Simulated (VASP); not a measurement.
# C (Fd-3m) in VASP: a series of runs, part 2 of 2

VASP 6.6.1. The steps go on from the part before.

## 4. Relaxation of cell and atoms, LDA, target pressure 4 GPa, at which the enthalpy is minimised

This run uses another cell than the first one, of 5.46 Å³/atom.

The input, INCAR:

```
PREC     = Accurate       # precision mode
ENCUT    = 600            # plane-wave cutoff, eV
EDIFF    = 1E-7           # SCF threshold, eV
ISMEAR   = 0              # smearing method
SIGMA    = 0.02           # smearing width, eV
LREAL    = False          # projectors in reciprocal space
LASPH    = True           # aspherical terms in the spheres
NELM     = 120            # most SCF steps
ALGO     = Normal         # electronic algorithm
ISIF     = 3              # what is computed and relaxed
LWAVE    = False          # write WAVECAR
LCHARG   = False          # write CHGCAR
IBRION   = 2              # ionic algorithm
NSW      = 70             # ionic steps
EDIFFG   = -0.004         # ionic threshold
PSTRESS  = 40.0         
GGA_COMPAT= False        
NELMIN   = 4
```

The input, KPOINTS:

```
Automatic mesh
0
Gamma
  18 18 18
```

The input, POSCAR:

```
C
1.0
    0.0000000000      1.7609152173      1.7609152173
    1.7609152173      0.0000000000      1.7609152173
    1.7609152173      1.7609152173      0.0000000000
C
2
Direct
    0.0000000000      0.0000000000      0.0000000000
    0.2500000000      0.2500000000      0.2500000000
```

Potentials or basis: VASP PAW LDA potentials, release 64 (C).

Started as:

```console
> cat potpaw_LDA.64/C/POTCAR > POTCAR
> mpirun -np 1 vasp_std > vasp.out
```

OUTCAR:

```text
PREC = Accurate
   ENCUT = 600
   EDIFF = 1E-7
   ISMEAR = 0
   LREAL = False
   LASPH = True
   NELM = 120
   ISIF = 3
   IBRION = 2
   NSW = 70
   EDIFFG = -0.004
   PSTRESS = 40.0
   NELMIN = 4

 ion  position               nearest neighbor table
   1  0.000  0.000  0.000-   2 1.52   2 1.52   2 1.52   2 1.52
   2  0.250  0.250  0.250-   1 1.52   1 1.52   1 1.52   1 1.52

  LATTYP: Found a face centered cubic cell.
 ALAT       =     3.5218304346

  Lattice vectors:

 A1 = (   0.0000000000,   1.7609152173,   1.7609152173)
 A2 = (   1.7609152173,   0.0000000000,   1.7609152173)
 A3 = (   1.7609152173,   1.7609152173,   0.0000000000)

Analysis of symmetry for initial positions (statically):
=====================================================================
 Subroutine PRICEL returns:
 Original cell was already a primitive cell.

 Routine SETGRP: Setting up the symmetry group for a
 face centered cubic supercell.

 Subroutine GETGRP returns: Found 48 space group operations
 (whereof 24 operations were pure point group operations)
 out of a pool of 48 trial point group operations.

The static configuration has the point symmetry T_d .
 The point group associated with its full space group is O_h .

Analysis of symmetry for dynamics (positions and initial velocities):
=====================================================================
 Subroutine PRICEL returns:
 Original cell was already a primitive cell.

 Routine SETGRP: Setting up the symmetry group for a
 face centered cubic supercell.

 Subroutine GETGRP returns: Found 48 space group operations
 (whereof 24 operations were pure point group operations)
 out of a pool of 48 trial point group operations.

The dynamic configuration has the point symmetry T_d .
 The point group associated with its full space group is O_h .

 Subroutine INISYM returns: Found 48 space group operations
 (whereof 24 operations are pure point group operations),
 and found     1 'primitive' translations
[... 126 lines left out ...]
 conjugate gradient relaxation of ions
 non-spin polarized calculation
 Gauss-broadening in eV      SIGMA  =   0.02
  energy-cutoff  :      600.00
  volume of cell :       10.92
 maximum number of plane-waves:       375
   NGX =  9   NGY =  9   NGZ =  9

--------------------------------------- Ionic step        1  -------------------------------------------

 number of electron       7.9999998 magnetization

 Free energy of the ion-electron system (eV)
  ---------------------------------------------------
  ext. energy  EPLUGINS =         0.00000000
  ---------------------------------------------------
  free energy    TOTEN  =       -20.24992815 eV

  energy without entropy =      -20.24992815  energy(sigma->0) =      -20.24992815

------------------------ aborting loop because EDIFF is reached ----------------------------------------

  FORCE on cell =-STRESS in cart. coord.  units (eV):
  Direction    XX          YY          ZZ          XY          YZ          ZX
  --------------------------------------------------------------------------------------
  -------------------------------------------------------------------------------------
  Total        0.3315572      0.3315572      0.3315572     -0.0000000     -0.0000000      0.0000000
  in kB       48.6433744     48.6433744     48.6433744     -0.0000000     -0.0000000      0.0000000
  external PRESSURE =       8.6433744 kB  Pullay stress =      40.0000000 kB
[... 63 lines left out ...]
--------------------------------------- Ionic step        3  -------------------------------------------

 number of electron       7.9999998 magnetization

 Free energy of the ion-electron system (eV)
  ---------------------------------------------------
  ext. energy  EPLUGINS =         0.00000000
  ---------------------------------------------------
  free energy    TOTEN  =       -20.25047277 eV

  energy without entropy =      -20.25047277  energy(sigma->0) =      -20.25047277

 E-fermi :  10.3834     XC(G=0): -13.6756

 val. band max:       10.2588922514   @ k =   0.0000   0.0000   0.0000
 cond. band min:      14.4594741518   @ k =   0.3889   0.3889   0.0000
 fundamental gap:      4.2005819004
 Fermi energy:        10.3834465701

 k-point     1 :       0.0000    0.0000    0.0000
  band No.  band energies     occupation
      1     -11.5475      2.00000
      2      10.2589      2.00000
      3      10.2589      2.00000
      4      10.2589      2.00000
      5      15.9038      0.00000
      6      15.9038      0.00000
      7      15.9038      0.00000
      8      24.6511      0.00000
[... 243 lines left out ...]
 k-point    24 :      -0.2222    0.0556    0.0000
  band No.  band energies     occupation
      1      -9.8398      2.00000
      2       3.9115      2.00000
      3       7.7314      2.00000
      4       8.8702      2.00000
      5      17.7465      0.00000
      6      18.6052      0.00000
      7      18.9082      0.00000
      8      25.1650      0.00000

 [... further k-points ...]

------------------------ aborting loop because EDIFF is reached ----------------------------------------

  FORCE on cell =-STRESS in cart. coord.  units (eV):
  Direction    XX          YY          ZZ          XY          YZ          ZX
  --------------------------------------------------------------------------------------
  -------------------------------------------------------------------------------------
  Total        0.2732432      0.2732432      0.2732432      0.0000000      0.0000000     -0.0000000
  in kB       40.0158643     40.0158643     40.0158643      0.0000000      0.0000000     -0.0000000
  external PRESSURE =       0.0158643 kB  Pullay stress =      40.0000000 kB
[... 21 lines left out ...]
  energy  without entropy=      -20.2504727669  energy(sigma->0) =      -20.25047277

  enthalpy is  TOTEN    =       -19.9773379247 eV   P V=        0.2731348422

 reached required accuracy - stopping structural energy minimisation
```

CONTCAR:

```text
C
   1.00000000000000
    -0.0000000000000000    1.7619729351631346    1.7619729351631346
     1.7619729351631346   -0.0000000000000000    1.7619729351631346
     1.7619729351631346    1.7619729351631346   -0.0000000000000000
  C
     2
Direct
     0.0000000000000000    0.0000000000000000    0.0000000000000000
     0.2500000000000000    0.2500000000000000    0.2500000000000000

  0.00000000E+00  0.00000000E+00  0.00000000E+00
  0.00000000E+00  0.00000000E+00  0.00000000E+00
```

Wall time 24 s (1 thread of Intel Xeon (Emerald Rapids), shared host); peak memory 0.12 GiB.

Results:

```
Free energy                                                : -20.2505 eV
Relaxed volume                                             : 5.47 Å³/atom
Relaxed cell                                               : a = 2.492 Å, b = 2.492 Å, c = 2.492 Å, α = 60.00°, β = 60.00°, γ = 60.00°
Space group after relaxing (to 0.1 Å)                      : Fd-3m (No. 227)
Energy change on relaxing (the run minimises the enthalpy) : -0.3 meV/atom
Ionic steps                                                : 3
Pressure after relaxing                                    : 4.0 GPa
Band gap on the k mesh                                     : 4.20 eV (least direct gap 5.64 eV)
```

Step by step:
| step | energy change (eV) | largest force (eV/Å) | pressure (GPa) | volume (Å³) |
| --- | --- | --- | --- | --- |
| 1 | 0.0000 | 0.0000 | 4.86 | 10.92 |
| 2 | -0.0011 | 0.0000 | 2.82 | 10.97 |
| 3 | -0.0005 | 0.0000 | 4.00 | 10.94 |

Final structure:
```cif
data_structure
_symmetry_space_group_name_H-M 'P 1'
_symmetry_Int_Tables_number 1
_cell_length_a 2.4918
_cell_length_b 2.4918
_cell_length_c 2.4918
_cell_angle_alpha 60.000
_cell_angle_beta 60.000
_cell_angle_gamma 60.000
_cell_volume 10.94
loop_
_atom_site_label
_atom_site_type_symbol
_atom_site_fract_x
_atom_site_fract_y
_atom_site_fract_z
_atom_site_occupancy
C1 C 0.00000 0.00000 0.00000 1
C2 C 0.25000 0.25000 0.25000 1
```

Caveat: the cell is relaxed towards a set pressure, so the run minimises the enthalpy, not the energy. A k mesh can miss the band edges.

## 5. Single point, LDA

This run uses another cell than the first one, of 5.46 Å³/atom.

The input, INCAR:

```
SYSTEM = C
ALGO     = Normal         ! electronic algorithm
EDIFF    = 1E-6           ! SCF threshold, eV
ENCUT    = 600            ! plane-wave cutoff, eV
GGA      = CA             ! functional
GGA_COMPAT= .False.      
ISIF     = 2              ! what is computed and relaxed
ISMEAR   = 0              ! smearing method
LASPH    = .True.         ! aspherical terms in the spheres
LCHARG   = .False.        ! write CHGCAR
LREAL    = .False.        ! projectors in reciprocal space
LWAVE    = .False.        ! write WAVECAR
NBANDS   = 11             ! bands
NELM     = 120            ! most SCF steps
PREC     = Accurate       ! precision mode
SIGMA    = 0.02           ! smearing width, eV
```

The input, KPOINTS:

```
k-points
0
Gamma
  18 18 18
  0 0 0
```

POSCAR is that of step 4.

Potentials or basis: VASP PAW LDA potentials, release 64 (C).

Started as:

```console
> cat potpaw_LDA.64/C/POTCAR > POTCAR
> mpirun -np 1 vasp_std > vasp.out
```

OUTCAR:

```text
SYSTEM = C
   EDIFF = 1E-6
   ENCUT = 600
   GGA = CA
   ISIF = 2
   ISMEAR = 0
   LASPH = .True.
   LREAL = .False.
   NELM = 120
   PREC = Accurate

 ion  position               nearest neighbor table
   1  0.000  0.000  0.000-   2 1.52   2 1.52   2 1.52   2 1.52
   2  0.250  0.250  0.250-   1 1.52   1 1.52   1 1.52   1 1.52

  LATTYP: Found a face centered cubic cell.
 ALAT       =     3.5218304346

  Lattice vectors:

 A1 = (   0.0000000000,   1.7609152173,   1.7609152173)
 A2 = (   1.7609152173,   0.0000000000,   1.7609152173)
 A3 = (   1.7609152173,   1.7609152173,   0.0000000000)

Analysis of symmetry for initial positions (statically):
=====================================================================
 Subroutine PRICEL returns:
 Original cell was already a primitive cell.

 Routine SETGRP: Setting up the symmetry group for a
 face centered cubic supercell.

 Subroutine GETGRP returns: Found 48 space group operations
 (whereof 24 operations were pure point group operations)
 out of a pool of 48 trial point group operations.

The static configuration has the point symmetry T_d .
 The point group associated with its full space group is O_h .

Analysis of symmetry for dynamics (positions and initial velocities):
=====================================================================
 Subroutine PRICEL returns:
 Original cell was already a primitive cell.

 Routine SETGRP: Setting up the symmetry group for a
 face centered cubic supercell.

 Subroutine GETGRP returns: Found 48 space group operations
 (whereof 24 operations were pure point group operations)
 out of a pool of 48 trial point group operations.

The dynamic configuration has the point symmetry T_d .
 The point group associated with its full space group is O_h .

 Subroutine INISYM returns: Found 48 space group operations
 (whereof 24 operations are pure point group operations),
 and found     1 'primitive' translations

[... 117 lines left out ...]
  Thomas-Fermi vector in A             =   2.590392
   LORBIT       =      0    0 simple, 1 ext, 2 COOP (PROOUT), +10 PAW based schemes
   GGA     = CA    functional components
   LHFCALC =     F    Hartree Fock is set to
   AEXX    =    0.0000 exact exchange contribution
   IVDW    =     0    specifies the selected vdW correction
   LEPSILON=     F    determine dielectric tensor
   LRPA    =     F    only Hartree local field effects (RPA)
 non-spin polarized calculation
 Gauss-broadening in eV      SIGMA  =   0.02
  energy-cutoff  :      600.00
  volume of cell :       10.92
 maximum number of plane-waves:       375
   NGX =  9   NGY =  9   NGZ =  9

 number of electron       7.9999998 magnetization

 Free energy of the ion-electron system (eV)
  ---------------------------------------------------
  ext. energy  EPLUGINS =         0.00000000
  ---------------------------------------------------
  free energy    TOTEN  =       -20.24992815 eV

  energy without entropy =      -20.24992815  energy(sigma->0) =      -20.24992815

 E-fermi :  10.3657     XC(G=0): -13.6844

 val. band max:       10.2860306855   @ k =   0.0000   0.0000   0.0000
 cond. band min:      14.4909136062   @ k =   0.3889   0.3889   0.0000
 fundamental gap:      4.2048829206
 Fermi energy:        10.3657432708

 k-point     1 :       0.0000    0.0000    0.0000
  band No.  band energies     occupation
      1     -11.5450      2.00000
      2      10.2860      2.00000
      3      10.2860      2.00000
      4      10.2860      2.00000
      5      15.9361      0.00000
      6      15.9361      0.00000
      7      15.9361      0.00000
      8      24.7203      0.00000
      9      29.7967      0.00000
     10      37.3470      0.00000
     11      37.3470      0.00000
[... 309 lines left out ...]
 k-point    24 :      -0.2222    0.0556    0.0000
  band No.  band energies     occupation
      1      -9.8352      2.00000
      2       3.9304      2.00000
      3       7.7542      2.00000
      4       8.8950      2.00000
      5      17.7816      0.00000
      6      18.6422      0.00000
      7      18.9514      0.00000
      8      25.2212      0.00000
      9      31.2648      0.00000
     10      31.7408      0.00000
     11      33.8362      0.00000

 [... further k-points ...]
[... 5 lines left out ...]
  --------------------------------------------------------------------------------------
  -------------------------------------------------------------------------------------
  Total        0.3314384      0.3314384      0.3314384      0.0000000      0.0000000     -0.0000000
  in kB       48.6259417     48.6259417     48.6259417      0.0000000      0.0000000     -0.0000000
  external PRESSURE =      48.6259417 kB  Pullay stress =       0.0000000 kB

 VOLUME and BASIS-vectors are now :
 -----------------------------------------------------------------------------
  energy-cutoff  :      600.00
  volume of cell :       10.92
      direct lattice vectors                 reciprocal lattice vectors
     0.000000000  1.760915217  1.760915217    -0.283943256  0.283943256  0.283943256
     1.760915217  0.000000000  1.760915217     0.283943256 -0.283943256  0.283943256
     1.760915217  1.760915217  0.000000000     0.283943256  0.283943256 -0.283943256

 POSITION                                       TOTAL-FORCE (eV/Angst)
 -----------------------------------------------------------------------------------
      0.00000      0.00000      0.00000        -0.000000     -0.000000     -0.000000
      0.88046      0.88046      0.88046         0.000000      0.000000      0.000000
 -----------------------------------------------------------------------------------
    total drift:                                0.000000      0.000000      0.000000

  FREE ENERGIE OF THE ION-ELECTRON SYSTEM (eV)
  ---------------------------------------------------
  free  energy   TOTEN  =       -20.2499281512 eV

  energy  without entropy=      -20.2499281512  energy(sigma->0) =      -20.24992815
```

OSZICAR:

```text
N       E                     dE             d eps       ncg     rms          rms(c)
DAV:   1     0.244085089217E+00    0.24409E+00   -0.53107E+03  4397   0.810E+02
DAV:   2    -0.207100785851E+02   -0.20954E+02   -0.20087E+02  5547   0.133E+02
DAV:   3    -0.211355417712E+02   -0.42546E+00   -0.42446E+00  5099   0.147E+01
DAV:   4    -0.211362931783E+02   -0.75141E-03   -0.75139E-03  4575   0.773E-01
DAV:   5    -0.211362942027E+02   -0.10245E-05   -0.10245E-05  4932   0.270E-02    0.595E+00
DAV:   6    -0.204785252904E+02    0.65777E+00   -0.35174E-01  4392   0.415E+00    0.345E+00
DAV:   7    -0.202500238922E+02    0.22850E+00   -0.41645E-01  4718   0.452E+00    0.762E-01
DAV:   8    -0.202499436241E+02    0.80268E-04   -0.10163E-02  4527   0.841E-01    0.298E-02
DAV:   9    -0.202499266650E+02    0.16959E-04   -0.39141E-05  4914   0.492E-02    0.210E-02
DAV:  10    -0.202499282286E+02   -0.15636E-05   -0.22861E-06  4649   0.127E-02    0.498E-03
DAV:  11    -0.202499281512E+02    0.77348E-07   -0.92250E-08  2319   0.233E-03
   1 F= -.20249928E+02 E0= -.20249928E+02  d E =-.732481E-12
```

Wall time 15 s (1 thread of Intel Xeon 8481C, shared host); peak memory 0.13 GiB.

What came out:

```
Free energy            : -20.2499 eV
Pressure               : 4.9 GPa
Band gap on the k mesh : 4.20 eV (least direct gap 5.65 eV)
```

Caveat: the cell stands under pressure. A k mesh can miss the band edges.

## 6. Relaxation of cell and atoms, LDA, target pressure 8 GPa, at which the enthalpy is minimised

This run uses another cell than the first one, of 5.44 Å³/atom.

The input, INCAR:

```
  PREC = Accurate
  ENCUT = 600
  EDIFF = 1E-7
  ISMEAR = 0
  SIGMA = 0.02
  LREAL = F
  LASPH = T
  NELM = 120
  ALGO = Normal
  ISIF = 3
  LWAVE = F
  LCHARG = F
  GGA = CA
  IBRION = 2
  NSW = 70
  EDIFFG = -0.004
  PSTRESS = 80.0
  GGA_COMPAT = F
  NELMIN = 4
```

The input, KPOINTS:

```
Automatic mesh
0
Gamma
  18 18 18
```

The input, POSCAR:

```
C
1.0
    0.0000000000      1.7584877645      1.7584877645
    1.7584877645      0.0000000000      1.7584877645
    1.7584877645      1.7584877645      0.0000000000
C
2
Direct
    0.0000000000      0.0000000000      0.0000000000
    0.2500000000      0.2500000000      0.2500000000
```

Potentials or basis: VASP PAW LDA potentials, release 64 (C).

Started as:

```console
> cat potpaw_LDA.64/C/POTCAR > POTCAR
> mpirun -np 1 vasp_std > vasp.out
```

Wall time 50 s (1 thread of Intel Xeon 8481C, shared host); peak memory 0.12 GiB.

It converged, with:

| Quantity | Value |
| --- | --- |
| Free energy | -20.2469 eV |
| Relaxed volume | 5.43 Å³/atom |
| Relaxed cell | a = 2.485 Å, b = 2.485 Å, c = 2.485 Å, α = 60.00°, β = 60.00°, γ = 60.00° |
| Space group after relaxing (to 0.1 Å) | Fd-3m (No. 227) |
| Energy change on relaxing (the run minimises the enthalpy) | +0.6 meV/atom |
| Ionic steps | 3 |
| Pressure after relaxing | 8.0 GPa |
| Band gap on the k mesh | 4.22 eV (least direct gap 5.67 eV) |

The path:
```
step  energy change (eV)  largest force (eV/Å)  pressure (GPa)  volume (Å³)
   1              0.0000                0.0000            6.89        10.88
   2              0.0030                0.0000            9.59        10.82
   3              0.0011                0.0000            8.00        10.85
```

Final structure:
```xyz
2
Lattice="0.0000 1.7572 1.7572 1.7572 0.0000 1.7572 1.7572 1.7572 0.0000" Properties=species:S:1:pos:R:3 pbc="T T T"
C     0.0000    0.0000    0.0000
C     0.8786    0.8786    0.8786
```

Levels at points of the mesh, in eV from the valence-band top:
```
           k point  band 1  band 2  band 3  band 4  band 5  band 6  band 7  band 8
(0.00, 0.00, 0.00)  -21.92    0.00    0.00    0.00    5.67    5.67    5.67   14.58
(0.50, 0.00, 0.00)  -15.82  -13.86   -2.90   -2.90    8.57    8.57    9.63   15.81
(0.50, 0.50, 0.00)  -12.93  -12.93   -6.56   -6.56    4.81    4.81   17.31   17.31
```

Caveat: the cell is relaxed towards a set pressure, so the run minimises the enthalpy, not the energy.

## 7. The runs side by side

```tsv
task	cell	k mesh	smearing	gap on the mesh (eV)	pressure (GPa)
relaxation of cell and atoms	relaxed to 4 GPa from a = 2.522 Å, angles 60.0°, 2 atoms	10 × 10 × 10	gaussian 0.1 eV	4.22	3.8
relaxation of cell and atoms	relaxed to 6 GPa from a = 2.490 Å, angles 60.0°, 2 atoms	18 × 18 × 18	gaussian 0.02 eV	4.21	6.0
relaxation of cell and atoms	relaxed to 4 GPa from a = 2.490 Å, angles 60.0°, 2 atoms	18 × 18 × 18	gaussian 0.02 eV	4.20	4.0
single point	a = 2.490 Å, angles 60.0°, 2 atoms	18 × 18 × 18	gaussian 0.02 eV	4.20	4.9
relaxation of cell and atoms	relaxed to 8 GPa from a = 2.487 Å, angles 60.0°, 2 atoms	18 × 18 × 18	gaussian 0.02 eV	4.22	8.0
```

Alike in all rows: level LDA; potentials or basis VASP PAW LDA potentials, release 64 (C); no spin polarisation; cutoff (eV) 600.

Caveats: the cell is relaxed towards a set pressure, so the run minimises the enthalpy, not the energy (at least some runs); the cell stands under pressure (at least some runs).

Absolute energies hang on the potentials; compare differences alone.
